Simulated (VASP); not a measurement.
# GaN (Pmm2) in VASP: a series of runs

The runs below take GaN through single point, with r2SCAN.

All numbers are computed with VASP 6.6.1; they aren't measurements. Logs are shortened: lines on timing, memory, paths and dates and some standing lists are left out, and cuts for length are marked.

### Step 1. The cell of the first run

Symmetry: Pmm2, No. 25, orthorhombic system. The conventional cell has a = 3.180 Å, b = 3.180 Å, c = 10.996 Å, α = 90.00°, β = 90.00°, γ = 90.00°. Within 2.6 Å of Ga (site symmetry mm2) lie 4 N at 1.95 Å. Within 2.6 Å of Ga (site symmetry mm2) lie 4 N at 1.95 Å. Within 2.6 Å of Ga (site symmetry mm2) lie 4 N at 1.95 Å. Within 2.6 Å of Ga (site symmetry mm2) lie 2 N at 1.95 Å. N (site symmetry mm2) has 4 Ga at 1.95 Å within 2.6 Å. N (site symmetry mm2) has 4 Ga at 1.95 Å within 2.6 Å. N (site symmetry mm2) has 4 Ga at 1.95 Å within 2.6 Å. Within 2.6 Å of N (site symmetry mm2) lie 2 Ga at 1.95 Å.

### Step 2. Single point, r2SCAN (the distance across one plane changed)

Contents of POSCAR:

```
GaN
1.0
   -2.2489367689     -2.2489367689      0.0000000000
    2.2489367689     -2.2489367689      0.0000000000
    0.0000000000      0.0000000000     10.9957470756
Ga N
4 4
Direct
    0.5000000000      0.5000000000      0.1533959053
    0.0000000000      0.0000000000      0.3579237789
    0.5000000000      0.5000000000      0.5624516526
    0.0000000000      0.0000000000      0.7669795263
    0.5000000000      0.0000000000      0.2556598421
    0.0000000000      0.5000000000      0.4601877158
    0.5000000000      0.0000000000      0.6647155895
    0.0000000000      0.5000000000      0.0511319684
```

Contents of INCAR.step1:

```
SYSTEM = GaN
ALGO     = Normal         ! electronic algorithm
EDIFF    = 1E-4           ! SCF threshold, eV
ENCUT    = 520            ! plane-wave cutoff, eV
GGA      = PE             ! functional
ISMEAR   = 0              ! smearing method
LASPH    = .TRUE.         ! aspherical terms in the spheres
LCHARG   = .FALSE.        ! write CHGCAR
LREAL    = .FALSE.        ! projectors in reciprocal space
LWAVE    = .TRUE.         ! write WAVECAR
NBANDS   = 46             ! bands
NELM     = 80             ! most SCF steps
PREC     = Accurate       ! precision mode
SIGMA    = 0.05           ! smearing width, eV
```

Contents of INCAR.step2:

```
SYSTEM = GaN
ALGO     = Normal         ! electronic algorithm
EDIFF    = 1E-6           ! SCF threshold, eV
ENCUT    = 520            ! plane-wave cutoff, eV
ISIF     = 2              ! what is computed and relaxed
ISMEAR   = 0              ! smearing method
ISTART   = 1            
LASPH    = .TRUE.         ! aspherical terms in the spheres
LCHARG   = .FALSE.        ! write CHGCAR
LMIXTAU  = .TRUE.       
LREAL    = .FALSE.        ! projectors in reciprocal space
LWAVE    = .FALSE.        ! write WAVECAR
METAGGA  = R2SCAN         ! meta-GGA
NBANDS   = 46             ! bands
NELM     = 80             ! most SCF steps
PREC     = Accurate       ! precision mode
SIGMA    = 0.05           ! smearing width, eV
```

Contents of KPOINTS:

```
k-points
0
G
  8 8 3
  0 0 0
```

Potentials or basis: VASP PAW PBE potentials, release 64 (Ga_d, N).

Command:

```sh
cat potpaw_PBE.64/Ga_d/POTCAR potpaw_PBE.64/N/POTCAR > POTCAR
cp INCAR.step1 INCAR
mpirun -np 1 vasp_std > vasp.out
cp INCAR.step2 INCAR
mpirun -np 1 vasp_std > vasp.out
```

OUTCAR:

```text
SYSTEM = GaN
   EDIFF = 1E-6
   ENCUT = 520
   ISIF = 2
   ISMEAR = 0
   ISTART = 1
   LASPH = .TRUE.
   LREAL = .FALSE.
   METAGGA = R2SCAN
   NELM = 80
   PREC = Accurate

 ion  position               nearest neighbor table
   1  0.500  0.500  0.153-   5 1.95   5 1.95   8 1.95   8 1.95
   2  0.000  0.000  0.358-   5 1.95   5 1.95   6 1.95   6 1.95
   3  0.500  0.500  0.562-   6 1.95   6 1.95   7 1.95   7 1.95
   4  0.000  0.000  0.767-   7 1.95   7 1.95
   5  0.500  0.000  0.256-   1 1.95   2 1.95   1 1.95   2 1.95
   6  0.000  0.500  0.460-   3 1.95   3 1.95   2 1.95   2 1.95
   7  0.500  0.000  0.665-   4 1.95   4 1.95   3 1.95   3 1.95
   8  0.000  0.500  0.051-   1 1.95   1 1.95

  LATTYP: Found a simple tetragonal cell.
 ALAT       =     3.1804768795
 C/A-ratio  =     3.4572636407

  Lattice vectors:

 A1 = (  -2.2489367689,  -2.2489367689,   0.0000000000)
 A2 = (   2.2489367689,  -2.2489367689,   0.0000000000)
 A3 = (   0.0000000000,   0.0000000000,  10.9957470756)

Analysis of symmetry for initial positions (statically):
=====================================================================
 Subroutine PRICEL returns:
 Original cell was already a primitive cell.

 Routine SETGRP: Setting up the symmetry group for a
 simple tetragonal supercell.

 Subroutine GETGRP returns: Found  4 space group operations
 (whereof  4 operations were pure point group operations)
 out of a pool of 16 trial point group operations.

The static configuration has the point symmetry C_2v.

Analysis of symmetry for dynamics (positions and initial velocities):
=====================================================================
 Subroutine PRICEL returns:
 Original cell was already a primitive cell.

 Routine SETGRP: Setting up the symmetry group for a
 simple tetragonal supercell.

 Subroutine GETGRP returns: Found  4 space group operations
 (whereof  4 operations were pure point group operations)
 out of a pool of 16 trial point group operations.

The dynamic configuration has the point symmetry C_2v.

 Subroutine INISYM returns: Found  4 space group operations
 (whereof  4 operations are pure point group operations),
 and found     1 'primitive' translations

----------------------------------------------------------------------------------------

                                     Primitive cell

  volume of cell :     111.2267

  direct lattice vectors                    reciprocal lattice vectors
    -2.248936769 -2.248936769  0.000000000    -0.222327282 -0.222327282  0.000000000
     2.248936769 -2.248936769  0.000000000     0.222327282 -0.222327282  0.000000000
     0.000000000  0.000000000 10.995747076     0.000000000  0.000000000  0.090944253

  length of vectors
     3.180476879  3.180476879 10.995747076     0.314418258  0.314418258  0.090944253

  position of ions in fractional coordinates (direct lattice)
     0.500000000  0.500000000  0.153395905
     0.000000000  0.000000000  0.357923779
     0.500000000  0.500000000  0.562451653
     0.000000000  0.000000000  0.766979526
     0.500000000  0.000000000  0.255659842
     0.000000000  0.500000000  0.460187716
     0.500000000  0.000000000  0.664715589
     0.000000000  0.500000000  0.051131968

  ion indices of the primitive-cell ions
   primitive index   ion index
                 1           1
                 2           2
                 3           3
                 4           4
                 5           5
                 6           6
                 7           7
                 8           8

----------------------------------------------------------------------------------------

 KPOINTS: k-points

Automatic generation of k-mesh.
 Grid dimensions read from file:
 generate k-points for:    8    8    3

 Generating k-lattice:

  Cartesian coordinates                     Fractional coordinates (reciprocal lattice)
    -0.027790910 -0.027790910  0.000000000     0.125000000  0.000000000  0.000000000
     0.027790910 -0.027790910  0.000000000     0.000000000  0.125000000  0.000000000
     0.000000000  0.000000000  0.030314751     0.000000000  0.000000000  0.333333333

  Length of vectors
     0.039302282  0.039302282  0.030314751

  Shift w.r.t. Gamma in fractional coordinates (k-lattice)
     0.000000000  0.000000000  0.000000000

 Subroutine IBZKPT returns following result:
 ===========================================

 Found     50 irreducible k-points:

 Following reciprocal coordinates:
            Coordinates               Weight
  0.000000  0.000000  0.000000      1.000000
  0.125000  0.000000  0.000000      2.000000
  0.000000  0.125000  0.000000      2.000000
  0.250000  0.000000  0.000000      2.000000
  0.000000  0.250000  0.000000      2.000000
  0.375000  0.000000  0.000000      2.000000
[... 16 lines left out ...]
  0.500000  0.375000  0.000000      2.000000
 -0.375000  0.500000  0.000000      2.000000
 [... further k-points ...]
   k-points           NKPTS =     50   k-points in BZ     NKDIM =     50   number of bands    NBANDS=     46
   number of dos      NEDOS =    301   number of ions     NIONS =      8
   total plane-waves  NPLWV =  48384
   dimension x,y,z NGX =    24 NGY =   24 NGZ =   84
   dimension x,y,z NGXF=    48 NGYF=   48 NGZF=  168
   ions per type =               4   4
   NGX,Y,Z   is equivalent  to a cutoff of  12.54, 12.54, 12.70 a.u.
   NGXF,Y,Z  is equivalent  to a cutoff of  25.09, 25.09, 25.40 a.u.
 SYSTEM =  GaN
   PREC   = accura    normal or accurate (medium, high low for compatibility)
   ISTART =      1    job   : 0-new  1-cont  2-samecut
   ICHARG =      0    charge: 1-file 2-atom 10-const
   ISPIN  =      1    spin polarized calculation?
   LNONCOLLINEAR =      F non collinear calculations
   LSORBIT =      F    spin-orbit coupling
   LASPH  =      T    aspherical Exc in radial PAW
   ENCUT  =  520.0 eV  38.22 Ry    6.18 a.u.   5.91  5.91 20.44*2*pi/ulx,y,z
   NELM   =     80;   NELMIN=  2; NELMDL=  0     # of ELM steps
   EDIFF  = 0.1E-05   stopping-criterion for ELM
   LREAL  =      F    real-space projection
   EDIFFG = 0.1E-04   stopping-criterion for IOM
   NSW    =      0    number of steps for IOM
   IBRION =     -1    ionic relax: 0-MD 1-quasi-New 2-CG
   NFREE  =      0    steps in history (QN), initial steepest desc. (CG)
   ISIF   =      2    stress and relaxation
   ISYM   =      2    0-nonsym 1-usesym 2-fastsym
   POTIM  = 0.5000    time-step for ionic-motion
   TEBEG  =    0.0;   TEEND  =   0.0 temperature during run
   PSTRESS=    0.0 pullay stress
   NELECT =      72.0000    total number of electrons
   NUPDOWN=      -1.0000    fix difference up-down
   EMIN   =  10.00;   EMAX   =-10.00  energy-range for DOS
   EFERMI =   0.00;   METHOD = LEGACY
   ISMEAR =     0;   SIGMA  =   0.05  broadening in eV -4-tet -1-fermi 0-gaus
   EFERMI_NEDOS =   21; number of points for ismear=-14 and -15
   IALGO  =     38    algorithm
   IMIX   =      4    mixing-type and parameters
     AMIX     =   0.40;   BMIX     =  1.00
     AMIX_MAG =   1.60;   BMIX_MAG =  1.00
  volume/ion in A,a.u.               =      13.90        93.82
  Fermi-wavevector in a.u.,A,eV,Ry     =   1.416172  2.676177 27.287061  2.005542
  Thomas-Fermi vector in A             =   2.537534
   LORBIT       =      0    0 simple, 1 ext, 2 COOP (PROOUT), +10 PAW based schemes
   METAGGA = R2SCAN    functional components
   LHFCALC =     F    Hartree Fock is set to
   AEXX    =    0.0000 exact exchange contribution
   IVDW    =     0    specifies the selected vdW correction
   LEPSILON=     F    determine dielectric tensor
   LRPA    =     F    only Hartree local field effects (RPA)
 non-spin polarized calculation
 Gauss-broadening in eV      SIGMA  =   0.05
  energy-cutoff  :      520.00
  volume of cell :      111.23
 maximum number of plane-waves:      3056
   NGX = 11   NGY = 11   NGZ = 41

 number of electron      71.9999971 magnetization

 Free energy of the ion-electron system (eV)
  ---------------------------------------------------
  ext. energy  EPLUGINS =         0.00000000
  ---------------------------------------------------
  free energy    TOTEN  =       -82.00819864 eV

  energy without entropy =      -82.00306289  energy(sigma->0) =      -82.00563076

 E-fermi :   3.8766     XC(G=0): -11.3463

 val. band max:        3.8648391824   @ k =   0.1250   0.1250   0.3333
 cond. band min:       3.8785103317   @ k =   0.5000   0.5000   0.3333
 fundamental gap:      0.0136711493
 Fermi energy:         3.8765522600

 k-point     1 :       0.0000    0.0000    0.0000
  band No.  band energies     occupation
      1     -14.1650      2.00000
      2     -13.4268      2.00000
      3     -12.6807      2.00000
      4     -11.6580      2.00000
      5     -11.6573      2.00000
      6     -11.6006      2.00000
[... 38 lines left out ...]
     45      12.8126      0.00000
     46      13.1463      0.00000

 k-point     2 :       0.1250    0.0000    0.0000
  band No.  band energies     occupation
      1     -14.0867      2.00000
      2     -13.3813      2.00000
      3     -12.6448      2.00000
      4     -11.7065      2.00000
      5     -11.5979      2.00000
      6     -11.5923      2.00000
[... 38 lines left out ...]
     45      12.2240      0.00000
     46      13.0827      0.00000

 k-point     3 :       0.0000    0.1250    0.0000
  band No.  band energies     occupation
      1     -14.0842      2.00000
      2     -13.3800      2.00000
      3     -12.6451      2.00000
      4     -11.6555      2.00000
      5     -11.6386      2.00000
      6     -11.6031      2.00000
[... 1018 lines left out ...]
     45      11.5524      0.00000
     46      12.5102      0.00000

 k-point    24 :      -0.3750    0.5000    0.0000
  band No.  band energies     occupation
      1     -13.5015      2.00000
      2     -12.9476      2.00000
      3     -12.2541      2.00000
      4     -11.6461      2.00000
      5     -11.6145      2.00000
      6     -11.6109      2.00000
[... 38 lines left out ...]
     45      12.1476      0.00000
     46      12.2638      0.00000

 [... further k-points ...]

------------------------ aborting loop because EDIFF is reached ----------------------------------------

  FORCE on cell =-STRESS in cart. coord.  units (eV):
  Direction    XX          YY          ZZ          XY          YZ          ZX
  --------------------------------------------------------------------------------------
  -------------------------------------------------------------------------------------
  Total       -0.1639863     -0.1639863     -2.4426322      0.9082132      0.0000000      0.0000000
  in kB       -2.3621585     -2.3621585    -35.1851517     13.0824529      0.0000000      0.0000000
  external PRESSURE =     -13.3031562 kB  Pullay stress =       0.0000000 kB

 VOLUME and BASIS-vectors are now :
 -----------------------------------------------------------------------------
  energy-cutoff  :      520.00
  volume of cell :      111.23
      direct lattice vectors                 reciprocal lattice vectors
    -2.248936769 -2.248936769  0.000000000    -0.222327282 -0.222327282  0.000000000
     2.248936769 -2.248936769  0.000000000     0.222327282 -0.222327282  0.000000000
     0.000000000  0.000000000 10.995747076     0.000000000  0.000000000  0.090944253

 POSITION                                       TOTAL-FORCE (eV/Angst)
 -----------------------------------------------------------------------------------
      0.00000     -2.24894      1.68670         0.000000      0.000000     -1.952786
      0.00000      0.00000      3.93564         0.000000      0.000000     -0.810787
      0.00000     -2.24894      6.18458         0.000000      0.000000     -0.783493
      0.00000      0.00000      8.43351         0.000000      0.000000      1.181007
     -1.12447     -1.12447      2.81117         0.000000      0.000000      0.994341
      1.12447     -1.12447      5.06011         0.000000      0.000000      0.736247
     -1.12447     -1.12447      7.30904        -0.000000     -0.000000      0.194510
      1.12447     -1.12447      0.56223         0.000000      0.000000      0.440960
 -----------------------------------------------------------------------------------
    total drift:                               -0.000000     -0.000000      0.015863

  FREE ENERGIE OF THE ION-ELECTRON SYSTEM (eV)
  ---------------------------------------------------
  free  energy   TOTEN  =       -82.0081986384 eV

  energy  without entropy=      -82.0030628872  energy(sigma->0) =      -82.00563076
```

Wall time 16 min (1 thread of Intel Xeon 8259CL, shared host); peak memory 0.35 GiB.

What came out:

| Quantity | Value |
| --- | --- |
| Free energy | -82.0082 eV |
| Pressure | -1.3 GPa |
| Largest force | 1.953 eV/Å |
| Band gap on the k mesh | zero (bands 36 and 37 overlap by 0.16 eV) |

Forces on the atoms (eV/Å):
```
Ga   0.000  0.000 -1.953
Ga   0.000  0.000 -0.811
Ga   0.000  0.000 -0.783
Ga   0.000  0.000  1.181
N    0.000  0.000  0.994
N    0.000  0.000  0.736
N    0.000  0.000  0.195
N    0.000  0.000  0.441
```

Caveat: the cell differs from its parent crystal (the distance across one plane changed); semilocal functionals underestimate gaps, so a narrow gap can read as zero; the PAW data sets were made with another functional, which shifts forces and pressure a little.

### Step 3. Single point, r2SCAN (the distance across one plane changed)

Contents of POSCAR:

```
GaN
1.0
   -2.2489367689     -2.2489367689      0.0000000000
    2.2489367689     -2.2489367689      0.0000000000
    0.0000000000      0.0000000000     11.9957470756
Ga N
4 4
Direct
    0.5000000000      0.5000000000      0.1406083811
    0.0000000000      0.0000000000      0.3280862226
    0.5000000000      0.5000000000      0.5155640641
    0.0000000000      0.0000000000      0.7030419056
    0.5000000000      0.0000000000      0.2343473019
    0.0000000000      0.5000000000      0.4218251434
    0.5000000000      0.0000000000      0.6093029849
    0.0000000000      0.5000000000      0.0468694604
```

Contents of INCAR.step1:

```
SYSTEM = GaN
  PREC = Accurate
  ENCUT = 520
  ISMEAR = 0
  SIGMA = 0.05
  LREAL = .FALSE.
  LASPH = .TRUE.
  NELM = 60
  NBANDS = 46
  GGA = PE
  ALGO = Normal
  EDIFF = 1E-4
  LWAVE = .TRUE.
  LCHARG = .FALSE.
```

Contents of INCAR.step2:

```
SYSTEM = GaN
  PREC = Accurate
  ENCUT = 520
  EDIFF = 1E-6
  ISMEAR = 0
  SIGMA = 0.05
  LREAL = .FALSE.
  LASPH = .TRUE.
  NELM = 60
  ALGO = Normal
  ISIF = 2
  LWAVE = .FALSE.
  LCHARG = .TRUE.
  METAGGA = R2SCAN
  LMIXTAU = .TRUE.
  LELF = .TRUE.
  LVHAR = .TRUE.
  NBANDS = 46
  ISTART = 1
```

Contents of KPOINTS:

```
Automatic mesh
0
G
  8 8 3
  0 0 0
```

Potentials or basis: VASP PAW PBE potentials, release 64 (Ga_d, N).

Command:

```sh
cat potpaw_PBE.64/Ga_d/POTCAR potpaw_PBE.64/N/POTCAR > POTCAR
cp INCAR.step1 INCAR
mpirun -np 1 vasp_std > vasp.out
cp INCAR.step2 INCAR
mpirun -np 1 vasp_std > vasp.out
```

Run time: 19 min. Hardware: 1 thread of Intel Xeon 8259CL, shared host; peak memory 0.37 GiB.

The run converged. Its results:

```yaml
Free_energy: -81.6282 eV
Pressure: -0.5 GPa
Largest_force: 1.814 eV/Å
Band_gap_on_the_k_mesh: 0.08 eV (least direct gap 0.15 eV)
```

Forces on the atoms (eV/Å):
```
Ga   0.000  0.000 -1.814
Ga   0.000  0.000 -0.752
Ga   0.000  0.000 -0.693
Ga   0.000  0.000  0.829
N    0.000  0.000  0.929
N    0.000  0.000  0.597
N    0.000  0.000 -0.155
N    0.000  0.000  1.058
```

Stress tensor (GPa, compression positive):
```
-0.62  1.20  0.00
 1.20 -0.62  0.00
 0.00  0.00 -0.36
```

Levels at points of the mesh, in eV from the valence-band top:
| k point | band 34 | band 35 | band 36 | band 37 | band 38 | band 39 |
| --- | --- | --- | --- | --- | --- | --- |
| (0.00, 0.00, 0.00) | -1.01 | -0.29 | 0.00 | 1.00 | 2.63 | 3.15 |
| (0.50, 0.00, 0.00) | -1.28 | -0.59 | -0.55 | 1.26 | 3.68 | 5.35 |
| (0.00, 0.50, 0.00) | -0.65 | -0.15 | -0.09 | 0.72 | 0.74 | 5.27 |
| (0.50, 0.50, 0.00) | -2.65 | -0.77 | -0.56 | 0.18 | 1.57 | 3.91 |

Caveat: the cell differs from its parent crystal (the distance across one plane changed); the PAW data sets were made with another functional, which shifts forces and pressure a little; an odd mesh through Γ misses points on the zone boundary, where band edges can lie.

(Continued in part 2 of 2.)
